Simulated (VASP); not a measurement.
Here is a VASP 6.6.1 calculation.

Contents of INCAR:

```
SYSTEM = Tc
ALGO = Normal
EDIFF = 1E-6
ENCUT = 500
GGA = PS
GGA_COMPAT = .False.
ISIF = 2
ISMEAR = 0
LASPH = .True.
LCHARG = .False.
LREAL = .False.
LWAVE = .False.
NBANDS = 34
NELM = 120
PREC = Accurate
SIGMA = 0.05
```

The input KPOINTS:

```
k-points
0
Gamma
  6 6 6
  0 0 0
```

Contents of POSCAR:

```
Tc
1.0
    3.8309940562      0.0000000000      0.0000000000
    0.0000000000      3.8309940562      0.0000000000
    0.0000000000      0.0000000000      3.8309940562
Tc
4
Direct
    0.0000000000      0.0000000000      0.0000000000
    0.0000000000      0.5000000000      0.5000000000
    0.5000000000      0.0000000000      0.5000000000
    0.5000000000      0.5000000000      0.0000000000
```

Potentials or basis: VASP PAW PBE potentials, release 64 (Tc_pv).

Run with:

```sh
$ cat potpaw_PBE.64/Tc_pv/POTCAR > POTCAR
$ mpirun -np 1 vasp_std > vasp.out
```

(1) Predict the pressure.

(2) Predict the band gap on the k mesh.

Results:

(1) -0.8 GPa.

(2) zero (bands 26 and 27 overlap by 4.06 eV).

Caveat: the PAW data sets were made with another functional, which shifts forces and pressure a little.

Timing: the PBEsol single point behind this (4 atoms in its input) took 27 s (wall time) on one MPI rank of AMD EPYC (Zen 3). The host was shared, so the time is rough.
